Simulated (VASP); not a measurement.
# Ru (P6_3/mmc) in VASP: single point with LDA

Aim: the single point of Ru with LDA.

Everything below comes from runs of VASP 6.6.1. Logs are shortened: lines on timing, memory, paths and dates and some standing lists are left out, and cuts for length are marked.

**1. The cell of the first run**

It takes space group P6_3/mmc (No. 194, hexagonal). Conventional cell: a = 2.674 Å, b = 2.674 Å, c = 4.227 Å, α = 90.00°, β = 90.00°, γ = 120.00°. Ru (site symmetry -6m2) has 12 Ru at 2.62 to 2.67 Å within 3.5 Å.

**2. Single point, LDA**

Contents of POSCAR:

```
Ru
1.0
    2.6735333232      0.0000000000      0.0000000000
   -1.3367666616      2.3153477758      0.0000000000
    0.0000000000      0.0000000000      4.2272762510
Ru
2
Direct
    0.3333333333      0.6666666667      0.7500000000
    0.6666666667      0.3333333333      0.2500000000
```

Contents of INCAR.step1:

```
SYSTEM = Ru
  PREC = Accurate
  ENCUT = 420
  EDIFF = 1E-6
  ISMEAR = 0
  SIGMA = 0.05
  LREAL = .False.
  LASPH = .True.
  NELM = 120
  ALGO = Normal
  ISIF = 2
  LWAVE = .False.
  LCHARG = .True.
  LMAXMIX = 4
  GGA = CA
  NBANDS = 23
  GGA_COMPAT = .False.
  NEDOS = 2001
  LORBIT = 11
```

Contents of KPOINTS.step1:

```
regular mesh
0
Gamma
  18 18 10
  0 0 0
```

Contents of INCAR.step2:

```
SYSTEM = Ru
  PREC = Accurate
  ENCUT = 420
  EDIFF = 1E-6
  ISMEAR = -5
  SIGMA = 0.05
  LREAL = .False.
  LASPH = .True.
  NELM = 120
  ALGO = Normal
  ISIF = 2
  LWAVE = .False.
  LCHARG = .False.
  LMAXMIX = 4
  GGA = CA
  LORBIT = 11
  NEDOS = 1001
  ICHARG = 11
  GGA_COMPAT = .False.
```

Contents of KPOINTS.step2:

```
regular mesh
0
Gamma
  27 27 15
  0 0 0
```

Potentials or basis: VASP PAW LDA potentials, release 64 (Ru_sv).

Launch:

```console
$ cat potpaw_LDA.64/Ru_sv/POTCAR > POTCAR
$ cp INCAR.step1 INCAR
$ cp KPOINTS.step1 KPOINTS
$ mpirun -np 1 vasp_std > vasp.out
$ cp INCAR.step2 INCAR
$ cp KPOINTS.step2 KPOINTS
$ mpirun -np 1 vasp_std > vasp.out
```

OUTCAR:

```text
SYSTEM = Ru
   PREC = Accurate
   ENCUT = 420
   EDIFF = 1E-6
   ISMEAR = -5
   LREAL = .False.
   LASPH = .True.
   NELM = 120
   ISIF = 2
   GGA = CA
   LORBIT = 11
   ICHARG = 11

 ion  position               nearest neighbor table
   1  0.333  0.667  0.750-   2 2.62   2 2.62   2 2.62   2 2.62   2 2.62   2 2.62
   2  0.667  0.333  0.250-   1 2.62   1 2.62   1 2.62   1 2.62   1 2.62   1 2.62

  LATTYP: Found a hexagonal cell.
 ALAT       =     2.6735333232
 C/A-ratio  =     1.5811571205

  Lattice vectors:

 A1 = (   2.6735333232,   0.0000000000,   0.0000000000)
 A2 = (  -1.3367666616,   2.3153477758,   0.0000000000)
 A3 = (   0.0000000000,   0.0000000000,   4.2272762510)

Analysis of symmetry for initial positions (statically):
=====================================================================
 Subroutine PRICEL returns:
 Original cell was already a primitive cell.

 Routine SETGRP: Setting up the symmetry group for a
 hexagonal supercell.

 Subroutine GETGRP returns: Found 24 space group operations
 (whereof 12 operations were pure point group operations)
 out of a pool of 24 trial point group operations.

The static configuration has the point symmetry D_3d.
 The point group associated with its full space group is D_6h.

Analysis of symmetry for dynamics (positions and initial velocities):
=====================================================================
 Subroutine PRICEL returns:
 Original cell was already a primitive cell.

 Routine SETGRP: Setting up the symmetry group for a
 hexagonal supercell.

 Subroutine GETGRP returns: Found 24 space group operations
 (whereof 12 operations were pure point group operations)
 out of a pool of 24 trial point group operations.

The dynamic configuration has the point symmetry D_3d.
 The point group associated with its full space group is D_6h.

 Subroutine INISYM returns: Found 24 space group operations
 (whereof 12 operations are pure point group operations),
 and found     1 'primitive' translations

----------------------------------------------------------------------------------------

                                     Primitive cell

  volume of cell :      26.1675

  direct lattice vectors                    reciprocal lattice vectors
     2.673533323  0.000000000  0.000000000     0.374036857  0.215950280  0.000000000
    -1.336766662  2.315347776  0.000000000     0.000000000  0.431900560  0.000000000
     0.000000000  0.000000000  4.227276251     0.000000000  0.000000000  0.236558943

  length of vectors
     2.673533323  2.673533323  4.227276251     0.431900560  0.431900560  0.236558943

  position of ions in fractional coordinates (direct lattice)
     0.333333333  0.666666667  0.750000000
     0.666666667  0.333333333  0.250000000

  ion indices of the primitive-cell ions
   primitive index   ion index
                 1           1
                 2           2

----------------------------------------------------------------------------------------

 KPOINTS: regular mesh

Automatic generation of k-mesh.
 Grid dimensions read from file:
 generate k-points for:   27   27   15

 Generating k-lattice:

  Cartesian coordinates                     Fractional coordinates (reciprocal lattice)
     0.013853217  0.007998159  0.000000000     0.037037037  0.000000000  0.000000000
     0.000000000  0.015996317  0.000000000     0.000000000  0.037037037  0.000000000
     0.000000000  0.000000000  0.015770596     0.000000000  0.000000000  0.066666667

  Length of vectors
     0.015996317  0.015996317  0.015770596

  Shift w.r.t. Gamma in fractional coordinates (k-lattice)
     0.000000000  0.000000000  0.000000000

 TETIRR: Found  10722 inequivalent tetrahedra from    65610

 Subroutine IBZKPT returns following result:
 ===========================================

 Found    600 irreducible k-points:

 Following reciprocal coordinates:
            Coordinates               Weight
  0.000000  0.000000  0.000000      1.000000
  0.037037  0.000000  0.000000      6.000000
  0.074074  0.000000  0.000000      6.000000
  0.111111  0.000000  0.000000      6.000000
  0.148148  0.000000  0.000000      6.000000
  0.185185 -0.000000  0.000000      6.000000
[... 16 lines left out ...]
  0.333333  0.037037  0.000000     12.000000
  0.370370  0.037037  0.000000     12.000000
 [... further k-points ...]
   k-points           NKPTS =    600   k-points in BZ     NKDIM =    600   number of bands    NBANDS=     20
   number of dos      NEDOS =   1001   number of ions     NIONS =      2
   total plane-waves  NPLWV =   9072
   dimension x,y,z NGX =    18 NGY =   18 NGZ =   28
   dimension x,y,z NGXF=    36 NGYF=   36 NGZF=   56
   ions per type =               2
   NGX,Y,Z   is equivalent  to a cutoff of  11.19, 11.19, 11.01 a.u.
   NGXF,Y,Z  is equivalent  to a cutoff of  22.39, 22.39, 22.02 a.u.
 SYSTEM =  Ru
   PREC   = accura    normal or accurate (medium, high low for compatibility)
   ISTART =      0    job   : 0-new  1-cont  2-samecut
   ICHARG =     11    charge: 1-file 2-atom 10-const
   ISPIN  =      1    spin polarized calculation?
   LNONCOLLINEAR =      F non collinear calculations
   LSORBIT =      F    spin-orbit coupling
   LASPH  =      T    aspherical Exc in radial PAW
   ENCUT  =  420.0 eV  30.87 Ry    5.56 a.u.   4.47  4.47  7.06*2*pi/ulx,y,z
   NELM   =    120;   NELMIN=  2; NELMDL=  0     # of ELM steps
   EDIFF  = 0.1E-05   stopping-criterion for ELM
   LREAL  =      F    real-space projection
   EDIFFG = 0.1E-04   stopping-criterion for IOM
   NSW    =      0    number of steps for IOM
   IBRION =     -1    ionic relax: 0-MD 1-quasi-New 2-CG
   NFREE  =      0    steps in history (QN), initial steepest desc. (CG)
   ISIF   =      2    stress and relaxation
   ISYM   =      2    0-nonsym 1-usesym 2-fastsym
   POTIM  = 0.5000    time-step for ionic-motion
   TEBEG  =    0.0;   TEEND  =   0.0 temperature during run
   PSTRESS=    0.0 pullay stress
   NELECT =      32.0000    total number of electrons
   NUPDOWN=      -1.0000    fix difference up-down
   EMIN   =  10.00;   EMAX   =-10.00  energy-range for DOS
   EFERMI =   0.00;   METHOD = LEGACY
   ISMEAR =    -5;   SIGMA  =   0.05  broadening in eV -4-tet -1-fermi 0-gaus
   EFERMI_NEDOS =   21; number of points for ismear=-14 and -15
   IALGO  =     38    algorithm
   IMIX   =      4    mixing-type and parameters
     AMIX     =   0.40;   BMIX     =  1.00
     AMIX_MAG =   1.60;   BMIX_MAG =  1.00
  volume/ion in A,a.u.               =      13.08        88.29
  Fermi-wavevector in a.u.,A,eV,Ry     =   1.750669  3.308284 41.699699  3.064841
  Thomas-Fermi vector in A             =   2.821343
   LORBIT       =     11    0 simple, 1 ext, 2 COOP (PROOUT), +10 PAW based schemes
   GGA     = CA    functional components
   LHFCALC =     F    Hartree Fock is set to
   AEXX    =    0.0000 exact exchange contribution
   IVDW    =     0    specifies the selected vdW correction
   LEPSILON=     F    determine dielectric tensor
   LRPA    =     F    only Hartree local field effects (RPA)
 non-spin polarized calculation
 Fermi weights with tetrahedron method with Bloechl corrections
  energy-cutoff  :      420.00
  volume of cell :       26.17
 maximum number of plane-waves:       537
 NGX is ok and might be reduce to    18

 number of electron      31.9999980 magnetization

 Free energy of the ion-electron system (eV)
  ---------------------------------------------------
  ext. energy  EPLUGINS =         0.00000000
  ---------------------------------------------------
  free energy    TOTEN  =       -21.41024297 eV

  energy without entropy =      -21.41024297  energy(sigma->0) =      -21.41024297

 E-fermi :  15.7421     XC(G=0): -14.7465

 val. band max:       15.7921422973   @ k =   0.4444  -0.0000   0.2000
 cond. band min:      15.7376647554   @ k =   0.2593   0.2222   0.1333
 fundamental gap:     -0.0544775420
 Fermi energy:        15.7420969688

 k-point     1 :       0.0000    0.0000    0.0000
  band No.  band energies     occupation
      1     -57.0779      2.00000
      2     -56.8327      2.00000
      3     -27.8726      2.00000
      4     -26.7983      2.00000
      5     -26.7983      2.00000
      6     -26.6033      2.00000
[... 12 lines left out ...]
     19      16.9930      0.00000
     20      17.0744      0.00000

 k-point     2 :       0.0370    0.0000    0.0000
  band No.  band energies     occupation
      1     -57.0755      2.00000
      2     -56.8318      2.00000
      3     -27.8672      2.00000
      4     -26.8100      2.00000
      5     -26.8023      2.00000
      6     -26.6154      2.00000
[... 12 lines left out ...]
     19      17.0154      0.00000
     20      17.9030      0.00000

 k-point     3 :       0.0741    0.0000    0.0000
  band No.  band energies     occupation
      1     -57.0683      2.00000
      2     -56.8289      2.00000
      3     -27.8509      2.00000
      4     -26.8439      2.00000
      5     -26.8137      2.00000
      6     -26.6509      2.00000
[... 12 lines left out ...]
     19      17.0777      0.00000
     20      18.8180      0.00000

 k-point     4 :       0.1111    0.0000    0.0000
  band No.  band energies     occupation
      1     -57.0567      2.00000
      2     -56.8243      2.00000
      3     -27.8244      2.00000
      4     -26.8988      2.00000
      5     -26.8319      2.00000
      6     -26.7076      2.00000
[... 12 lines left out ...]
     19      17.1676      0.00000
     20      19.7667      0.00000

 k-point     5 :       0.1481    0.0000    0.0000
  band No.  band energies     occupation
      1     -57.0412      2.00000
      2     -56.8187      2.00000
      3     -27.7885      2.00000
      4     -26.9719      2.00000
      5     -26.8556      2.00000
      6     -26.7815      2.00000
[... 12 lines left out ...]
     19      17.2706      0.00000
     20      20.7382      0.00000

 k-point     6 :       0.1852   -0.0000    0.0000
  band No.  band energies     occupation
      1     -57.0225      2.00000
      2     -56.8123      2.00000
      3     -27.7441      2.00000
      4     -27.0587      2.00000
      5     -26.8833      2.00000
      6     -26.8686      2.00000
[... 12 lines left out ...]
     19      17.3750      0.00000
     20      21.7227      0.00000

 k-point     7 :       0.2222   -0.0000    0.0000
  band No.  band energies     occupation
      1     -57.0012      2.00000
      2     -56.8057      2.00000
      3     -27.6924      2.00000
      4     -27.1547      2.00000
      5     -26.9629      2.00000
      6     -26.9133      2.00000
[... 12 lines left out ...]
     19      17.4727      0.00000
     20      22.7097      0.00000
[... 277 lines left out ...]
 k-point    20 :       0.2222    0.0370    0.0000
  band No.  band energies     occupation
      1     -56.9884      2.00000
      2     -56.8020      2.00000
      3     -27.6608      2.00000
      4     -27.2047      2.00000
      5     -27.0274      2.00000
      6     -26.9209      2.00000
[... 12 lines left out ...]
     19      17.5062      0.00000
     20      23.2673      0.00000

 k-point    21 :       0.2593    0.0370    0.0000
  band No.  band energies     occupation
      1     -56.9651      2.00000
      2     -56.7962      2.00000
      3     -27.6013      2.00000
      4     -27.3036      2.00000
      5     -27.1163      2.00000
      6     -26.9568      2.00000
[... 12 lines left out ...]
     19      17.5833      0.00000
     20      24.2296      0.00000

 k-point    22 :       0.2963    0.0370    0.0000
  band No.  band energies     occupation
      1     -56.9419      2.00000
      2     -56.7916      2.00000
      3     -27.5389      2.00000
      4     -27.3986      2.00000
      5     -27.2025      2.00000
      6     -26.9888      2.00000
[... 12 lines left out ...]
     19      17.6464      0.00000
     20      25.1604      0.00000

 k-point    23 :       0.3333    0.0370    0.0000
  band No.  band energies     occupation
      1     -56.9196      2.00000
      2     -56.7886      2.00000
      3     -27.4843      2.00000
      4     -27.4761      2.00000
      5     -27.2801      2.00000
      6     -27.0165      2.00000
[... 12 lines left out ...]
     19      17.6961      0.00000
     20      25.6565      0.00000

 k-point    24 :       0.3704    0.0370    0.0000
  band No.  band energies     occupation
      1     -56.8996      2.00000
      2     -56.7873      2.00000
      3     -27.5561      2.00000
      4     -27.4164      2.00000
      5     -27.3447      2.00000
      6     -27.0393      2.00000
[... 12 lines left out ...]
     19      17.8509      0.00000
     20      24.8988      0.00000

 [... further k-points ...]

------------------------ aborting loop because EDIFF is reached ----------------------------------------

  FORCE on cell =-STRESS in cart. coord.  units (eV):
  Direction    XX          YY          ZZ          XY          YZ          ZX
  --------------------------------------------------------------------------------------
  -------------------------------------------------------------------------------------
  Total       -0.1275580     -0.1275580     -0.5213972     -0.0000000      0.0000000     -0.0000000
  in kB       -7.8100888     -7.8100888    -31.9239663     -0.0000000      0.0000000     -0.0000000
  external PRESSURE =     -15.8480479 kB  Pullay stress =       0.0000000 kB

 VOLUME and BASIS-vectors are now :
 -----------------------------------------------------------------------------
  energy-cutoff  :      420.00
  volume of cell :       26.17
      direct lattice vectors                 reciprocal lattice vectors
     2.673533323  0.000000000  0.000000000     0.374036857  0.215950280  0.000000000
    -1.336766662  2.315347776  0.000000000     0.000000000  0.431900560  0.000000000
     0.000000000  0.000000000  4.227276251     0.000000000  0.000000000  0.236558943

 POSITION                                       TOTAL-FORCE (eV/Angst)
 -----------------------------------------------------------------------------------
     -0.00000      1.54357      3.17046         0.000000     -0.000000     -0.000000
      1.33677      0.77178      1.05682        -0.000000      0.000000      0.000000
 -----------------------------------------------------------------------------------
    total drift:                               -0.000000      0.000000     -0.000000

  FREE ENERGIE OF THE ION-ELECTRON SYSTEM (eV)
  ---------------------------------------------------
  free  energy   TOTEN  =       -21.4102429720 eV

  energy  without entropy=      -21.4102429720  energy(sigma->0) =      -21.41024297

 total charge

# of ion       s       p       d       tot
------------------------------------------
    1        2.234   6.122   5.309  13.666
    2        2.234   6.122   5.309  13.666
--------------------------------------------------
tot          4.469  12.245  10.618  27.332
```

Wall time 2.7 min (1 thread of AMD EPYC 7R43 (Zen 3), shared host); peak memory 0.27 GiB.

Results:

| Item | Value |
| --- | --- |
| Valence electrons inside the program's atomic spheres | Ru 13.67 |

Levels at points of the mesh, in eV from the Fermi level:
| k point | band 12 | band 13 | band 14 | band 15 | band 16 | band 17 | band 18 | band 19 | band 20 |
| --- | --- | --- | --- | --- | --- | --- | --- | --- | --- |
| (0.00, 0.00, 0.00) | -2.78 | -2.58 | -2.05 | -2.05 | -1.50 | -1.50 | 1.25 | 1.25 | 1.33 |
